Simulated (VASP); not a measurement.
# C in VASP: single point with r2SCAN

Aim: the single point of C with r2SCAN.

Everything below comes from runs of VASP 6.6.1. Logs are shortened: lines on timing, memory, paths and dates and some standing lists are left out, and cuts for length are marked.

**1. The cell of the first run**

The cell holds a sheet with vacuum, 2 atoms: a = 2.456 Å, b = 2.456 Å, c = 23.800 Å, α = 90.00°, β = 90.00°, γ = 120.00°.

**2. Single point, r2SCAN**

File POSCAR:

```
C
1.0
    2.4556490681      0.0000000000      0.0000000000
   -1.2278245340      2.1266544758      0.0000000000
    0.0000000000      0.0000000000     23.8000000000
C
2
Direct
    0.3333333333      0.6666666667      0.2941176471
    0.6666666667      0.3333333333      0.2941176471
```

File INCAR.step1:

```
SYSTEM = C
PREC = Accurate ; ENCUT = 580
ISMEAR = 0 ; SIGMA = 0.03
LREAL = .False. ; LASPH = .True.
NELM = 120 ; LDIPOL = .True.
IDIPOL = 3 ; DIPOL = 0.5 0.5 0.294
NBANDS = 11 ; GGA = PE
ALGO = Normal ; EDIFF = 1E-5
LWAVE = .True. ; LCHARG = .False.
GGA_COMPAT = .False. ; NELMDL = -8
```

File INCAR.step2:

```
SYSTEM = C
PREC = Accurate ; ENCUT = 580
EDIFF = 1E-6 ; ISMEAR = 0
SIGMA = 0.03 ; LREAL = .False.
LASPH = .True. ; NELM = 120
ALGO = Normal ; ISIF = 2
LWAVE = .False. ; LCHARG = .True.
LDIPOL = .True. ; IDIPOL = 3
DIPOL = 0.5 0.5 0.294 ; METAGGA = R2SCAN
LMIXTAU = .True. ; LELF = .True.
LVHAR = .True. ; LVACPOTAV = .True.
NBANDS = 11 ; ISTART = 1
GGA_COMPAT = .False.
```

File KPOINTS:

```
regular mesh
0
Gamma
  18 18 1
  0 0 0
```

Potentials or basis: VASP PAW PBE potentials, release 64 (C).

On the command line:

```console
$ cat potpaw_PBE.64/C/POTCAR > POTCAR
$ cp INCAR.step1 INCAR
$ mpirun -np 1 vasp_std > vasp.out
$ cp INCAR.step2 INCAR
$ mpirun -np 1 vasp_std > vasp.out
```

OUTCAR:

```text
SYSTEM = C
   PREC = Accurate
   ENCUT = 580
   EDIFF = 1E-6
   ISMEAR = 0
   LREAL = .False.
   LASPH = .True.
   NELM = 120
   ISIF = 2
   METAGGA = R2SCAN
   ISTART = 1

 ion  position               nearest neighbor table
   1  0.333  0.667  0.294-   2 1.42   2 1.42   2 1.42
   2  0.667  0.333  0.294-   1 1.42   1 1.42   1 1.42

  LATTYP: Found a hexagonal cell.
 ALAT       =     2.4556490681
 C/A-ratio  =     9.6919386036

  Lattice vectors:

 A1 = (   2.4556490681,   0.0000000000,   0.0000000000)
 A2 = (  -1.2278245340,   2.1266544758,   0.0000000000)
 A3 = (   0.0000000000,   0.0000000000,  23.8000000000)

Analysis of symmetry for initial positions (statically):
=====================================================================
 Subroutine PRICEL returns:
 Original cell was already a primitive cell.

 Routine SETGRP: Setting up the symmetry group for a
 hexagonal supercell.

 Subroutine GETGRP returns: Found 24 space group operations
 (whereof 12 operations were pure point group operations)
 out of a pool of 24 trial point group operations.

The static configuration has the point symmetry C_6v.
 The point group associated with its full space group is D_6h.

Analysis of symmetry for dynamics (positions and initial velocities):
=====================================================================
 Subroutine PRICEL returns:
 Original cell was already a primitive cell.

 Routine SETGRP: Setting up the symmetry group for a
 hexagonal supercell.

 Subroutine GETGRP returns: Found 24 space group operations
 (whereof 12 operations were pure point group operations)
 out of a pool of 24 trial point group operations.

The dynamic configuration has the point symmetry C_6v.
 The point group associated with its full space group is D_6h.

 Subroutine INISYM returns: Found 24 space group operations
 (whereof 12 operations are pure point group operations),
 and found     1 'primitive' translations

----------------------------------------------------------------------------------------

                                     Primitive cell

  volume of cell :     124.2911

  direct lattice vectors                    reciprocal lattice vectors
     2.455649068  0.000000000  0.000000000     0.407224311  0.235111066  0.000000000
    -1.227824534  2.126654476  0.000000000     0.000000000  0.470222131  0.000000000
     0.000000000  0.000000000 23.800000000     0.000000000  0.000000000  0.042016807

  length of vectors
     2.455649068  2.455649068 23.800000000     0.470222131  0.470222131  0.042016807

  position of ions in fractional coordinates (direct lattice)
     0.333333333  0.666666667  0.294117647
     0.666666667  0.333333333  0.294117647

  ion indices of the primitive-cell ions
   primitive index   ion index
                 1           1
                 2           2

----------------------------------------------------------------------------------------

 KPOINTS: regular mesh

Automatic generation of k-mesh.
 Grid dimensions read from file:
 generate k-points for:   18   18    1

 Generating k-lattice:

  Cartesian coordinates                     Fractional coordinates (reciprocal lattice)
     0.022623573  0.013061726  0.000000000     0.055555556  0.000000000  0.000000000
     0.000000000  0.026123452  0.000000000     0.000000000  0.055555556  0.000000000
     0.000000000  0.000000000  0.042016807     0.000000000  0.000000000  1.000000000

  Length of vectors
     0.026123452  0.026123452  0.042016807

  Shift w.r.t. Gamma in fractional coordinates (k-lattice)
     0.000000000  0.000000000  0.000000000

 Subroutine IBZKPT returns following result:
 ===========================================

 Found     37 irreducible k-points:

 Following reciprocal coordinates:
            Coordinates               Weight
  0.000000  0.000000  0.000000      1.000000
  0.055556 -0.000000  0.000000      6.000000
  0.111111 -0.000000  0.000000      6.000000
  0.166667 -0.000000  0.000000      6.000000
  0.222222 -0.000000  0.000000      6.000000
  0.277778 -0.000000  0.000000      6.000000
[... 16 lines left out ...]
  0.333333  0.111111  0.000000     12.000000
  0.388889  0.111111  0.000000     12.000000
 [... further k-points ...]
   k-points           NKPTS =     37   k-points in BZ     NKDIM =     37   number of bands    NBANDS=     11
   number of dos      NEDOS =    301   number of ions     NIONS =      2
   total plane-waves  NPLWV =  76800
   dimension x,y,z NGX =    20 NGY =   20 NGZ =  192
   dimension x,y,z NGXF=    40 NGYF=   40 NGZF=  384
   ions per type =               2
   NGX,Y,Z   is equivalent  to a cutoff of  13.54, 13.54, 13.41 a.u.
   NGXF,Y,Z  is equivalent  to a cutoff of  27.08, 27.08, 26.82 a.u.
 SYSTEM =  C
   PREC   = accura    normal or accurate (medium, high low for compatibility)
   ISTART =      1    job   : 0-new  1-cont  2-samecut
   ICHARG =      0    charge: 1-file 2-atom 10-const
   ISPIN  =      1    spin polarized calculation?
   LNONCOLLINEAR =      F non collinear calculations
   LSORBIT =      F    spin-orbit coupling
   LASPH  =      T    aspherical Exc in radial PAW
   ENCUT  =  580.0 eV  42.63 Ry    6.53 a.u.   4.82  4.82 46.74*2*pi/ulx,y,z
   NELM   =    120;   NELMIN=  2; NELMDL=  0     # of ELM steps
   EDIFF  = 0.1E-05   stopping-criterion for ELM
   LREAL  =      F    real-space projection
   EDIFFG = 0.1E-04   stopping-criterion for IOM
   NSW    =      0    number of steps for IOM
   IBRION =     -1    ionic relax: 0-MD 1-quasi-New 2-CG
   NFREE  =      0    steps in history (QN), initial steepest desc. (CG)
   ISIF   =      2    stress and relaxation
   ISYM   =      2    0-nonsym 1-usesym 2-fastsym
   POTIM  = 0.5000    time-step for ionic-motion
   TEBEG  =    0.0;   TEEND  =   0.0 temperature during run
   PSTRESS=    0.0 pullay stress
   NELECT =       8.0000    total number of electrons
   NUPDOWN=      -1.0000    fix difference up-down
   EMIN   =  10.00;   EMAX   =-10.00  energy-range for DOS
   EFERMI =   0.00;   METHOD = LEGACY
   ISMEAR =     0;   SIGMA  =   0.03  broadening in eV -4-tet -1-fermi 0-gaus
   EFERMI_NEDOS =   21; number of points for ismear=-14 and -15
   IALGO  =     38    algorithm
   IMIX   =      4    mixing-type and parameters
     AMIX     =   0.40;   BMIX     =  1.00
     AMIX_MAG =   1.60;   BMIX_MAG =  1.00
  volume/ion in A,a.u.               =      62.15       419.38
  Fermi-wavevector in a.u.,A,eV,Ry     =   0.656082  1.239815  5.856540  0.430444
  Thomas-Fermi vector in A             =   1.727161
   LORBIT       =      0    0 simple, 1 ext, 2 COOP (PROOUT), +10 PAW based schemes
   METAGGA = R2SCAN    functional components
   LHFCALC =     F    Hartree Fock is set to
   AEXX    =    0.0000 exact exchange contribution
   IVDW    =     0    specifies the selected vdW correction
   LEPSILON=     F    determine dielectric tensor
   LRPA    =     F    only Hartree local field effects (RPA)
 non-spin polarized calculation
 Gauss-broadening in eV      SIGMA  =   0.03
  energy-cutoff  :      580.00
  volume of cell :      124.29
 maximum number of plane-waves:      3985
 NGX is ok and might be reduce to    20

 dipolmoment           0.000000      0.000000      0.000005 electrons x Angstroem

 number of electron       7.9999999 magnetization

 dipolmoment           0.000000      0.000000     -0.000003 electrons x Angstroem

 Free energy of the ion-electron system (eV)
  ---------------------------------------------------
  ext. energy  EPLUGINS =         0.00000000
  ---------------------------------------------------
  free energy    TOTEN  =       -19.84536641 eV

  energy without entropy =      -19.84515745  energy(sigma->0) =      -19.84526193

 E-fermi :  -2.9956     XC(G=0):  -1.8240

 val. band max:       -2.9955601800   @ k =   0.3333   0.3333   0.0000
 cond. band min:      -2.9955601112   @ k =   0.3333   0.3333   0.0000
 fundamental gap:      0.0000000688
 Fermi energy:        -2.9955601457

 k-point     1 :       0.0000    0.0000    0.0000
  band No.  band energies     occupation
      1     -23.8687      2.00000
      2     -11.1455      2.00000
      3      -6.2311      2.00000
      4      -6.2311      2.00000
      5       0.6378      0.00000
      6       1.3299      0.00000
      7       1.3869      0.00000
      8       2.0886      0.00000
      9       2.3585      0.00000
     10       3.5475      0.00000
     11       3.9693      0.00000

 k-point     2 :       0.0556   -0.0000    0.0000
  band No.  band energies     occupation
      1     -23.7910      2.00000
      2     -11.0527      2.00000
      3      -6.5538      2.00000
      4      -6.3996      2.00000
      5       0.7388      0.00000
      6       1.4318      0.00000
      7       1.4894      0.00000
      8       2.1905      0.00000
      9       2.4605      0.00000
     10       3.6491      0.00000
     11       4.0703      0.00000

 k-point     3 :       0.1111   -0.0000    0.0000
  band No.  band energies     occupation
      1     -23.5585      2.00000
      2     -10.7753      2.00000
      3      -7.4377      2.00000
      4      -6.8463      2.00000
      5       1.0418      0.00000
      6       1.7376      0.00000
      7       1.7970      0.00000
      8       2.4961      0.00000
      9       2.7665      0.00000
     10       3.9535      0.00000
     11       4.3732      0.00000
[... 267 lines left out ...]
 k-point    23 :       0.3333    0.1111    0.0000
  band No.  band energies     occupation
      1     -19.9424      2.00000
      2     -14.6831      2.00000
      3     -10.4845      2.00000
      4      -6.6752      2.00000
      5       0.5862      0.00000
      6       5.8454      0.00000
      7       6.2889      0.00000
      8       6.5995      0.00000
      9       6.7203      0.00000
     10       7.3570      0.00000
     11       7.6698      0.00000

 k-point    24 :       0.3889    0.1111    0.0000
  band No.  band energies     occupation
      1     -18.8973      2.00000
      2     -16.0480      2.00000
      3     -10.7239      2.00000
      4      -5.7175      2.00000
      5      -0.6945      0.00000
      6       6.1300      0.00000
      7       7.3803      0.00000
      8       8.0812      0.00000
      9       8.2552      0.00000
     10       8.8439      0.00000
     11       9.1913      0.00000

 [... further k-points ...]

------------------------ aborting loop because EDIFF is reached ----------------------------------------

  FORCE on cell =-STRESS in cart. coord.  units (eV):
  Direction    XX          YY          ZZ          XY          YZ          ZX
  --------------------------------------------------------------------------------------
  -------------------------------------------------------------------------------------
  Total        0.0794208      0.0794208     -0.0386500      0.0000000      0.0000000     -0.0000000
  in kB        1.0237752      1.0237752     -0.4982189      0.0000000      0.0000000     -0.0000000
  external PRESSURE =       0.5164438 kB  Pullay stress =       0.0000000 kB

 VOLUME and BASIS-vectors are now :
 -----------------------------------------------------------------------------
  energy-cutoff  :      580.00
  volume of cell :      124.29
      direct lattice vectors                 reciprocal lattice vectors
     2.455649068  0.000000000  0.000000000     0.407224311  0.235111066  0.000000000
    -1.227824534  2.126654476  0.000000000     0.000000000  0.470222131  0.000000000
     0.000000000  0.000000000 23.800000000     0.000000000  0.000000000  0.042016807

 POSITION                                       TOTAL-FORCE (eV/Angst)
 -----------------------------------------------------------------------------------
     -0.00000      1.41777      7.00000         0.000000     -0.000000      0.000000
      1.22782      0.70888      7.00000        -0.000000      0.000000      0.000000
 -----------------------------------------------------------------------------------
    total drift:                               -0.000000     -0.000000     -0.000046

  FREE ENERGIE OF THE ION-ELECTRON SYSTEM (eV)
  ---------------------------------------------------
  free  energy   TOTEN  =       -19.8453664114 eV

  energy  without entropy=      -19.8451574523  energy(sigma->0) =      -19.84526193

 vacuum level on the upper side and lower side of the slab         1.272         1.272
```

It took 5.7 min on 1 thread of Intel Xeon 8481C, shared host; peak memory 0.3 GiB.

Results:

```
Free energy            : -19.8454 eV
Band gap on the k mesh : zero (filled and empty bands touch)
```

Caveat: the PAW data sets were made with another functional, which shifts forces and pressure a little.
